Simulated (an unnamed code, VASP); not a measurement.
# SiTe2 in VASP and in the unnamed code

The input INCAR:

```
SYSTEM = SiTe2
PREC = Accurate ; ENCUT = 500
EDIFF = 1E-6 ; ISMEAR = -1
SIGMA = 0.02 ; LREAL = .FALSE.
LASPH = .TRUE. ; NELM = 120
ALGO = Normal ; ISIF = 2
LWAVE = .FALSE. ; LCHARG = .TRUE.
GGA = CA ; LELF = .TRUE.
LVHAR = .TRUE. ; NBANDS = 15
GGA_COMPAT = .FALSE.
```

File KPOINTS:

```
regular mesh
0
G
  6 6 6
  0 0 0
```

Contents of POSCAR:

```
SiTe2
1.0
    1.8876949122      1.0898611658      6.8791868388
   -1.8876949122      1.0898611658      6.8791868388
    0.0000000000     -2.1797223313      6.8791868388
Si Te
1 2
Direct
    0.0000000000      0.0000000000      0.0000000000
    0.2551965242      0.2551965242      0.2551965242
    0.7448034758      0.7448034758      0.7448034758
```

Input for the unnamed code:

```yaml
crystal:
  lattice:
    - [1.8876949122, 1.0898611658, 6.8791868388]
    - [-1.8876949122, 1.0898611658, 6.8791868388]
    - [0.0, -2.1797223313, 6.8791868388]
  atoms:
    - { symbol: Si, position: [0.0, 0.0, 0.0] }
    - { symbol: Te, position: [0.2551965242, 0.2551965242, 0.2551965242] }
    - { symbol: Te, position: [0.7448034758, 0.7448034758, 0.7448034758] }
kpoints:
  mp_grid: { grid: [6, 6, 6] }
hamiltonian:
  xc: lda
scf:
  occupations: { method: fermi_dirac, width: 0.02 }
  n_extra_bands: 4
output:
  forces: true
  stress: true
  eigenvalues: true
```

Alike in both runs: task single point; functional LDA; k mesh 6 × 6 × 6; occupations fermi-dirac, width 0.02 eV; no spin polarisation.

|  | VASP | unnamed code |
| --- | --- | --- |
| version | VASP 6.6.1 | unnamed code |
| potentials or method | VASP PAW LDA potentials, release 64 (Si, Te) | plane waves |
| plane-wave cutoff (eV) | 500 | 420 |
| valence electrons in the cell | 16 | 36 |

```csv
,VASP,unnamed code,unnamed code less VASP
pressure (GPa),-1.8,-2.0,-0.16
"traceless stress, the component that is largest in VASP (GPa)",0.92,0.87,-0.052
rms of the force components (eV/Å),0.006,0.023,+0.0167
```

LDA's correlation is that of Perdew and Zunger in VASP and of Perdew and Wang (1992) in the unnamed code. Atom by atom the forces differ by 0.017 eV/Å (rms over components). VASP's potentials hold 16 valence electrons a cell and the unnamed code's 36, so a difference there can come from the potentials and not from the codes.

Neither program's run includes spin-orbit coupling.

How long it took:

|  | VASP | unnamed code |
| --- | --- | --- |
| wall time | not given | 1.6 s |
| run on | 1 core | 4 threads |
| processor | Intel Xeon Platinum 8259CL (Skylake/Cascade Lake) | Arm Neoverse N1 |
| launch command | `mpirun -np 1 vasp_std > vasp.out` | `dft run input.yaml --threads 4 --pin off --max-ram 3686MiB --backend cpu --events-out ev --progress --plain --runs-dir out` |

Each run was timed once on a host shared with other jobs, which can slow it. A time includes anything else that the run computed. The unnamed code was a development build. These times show the scale of the cost.
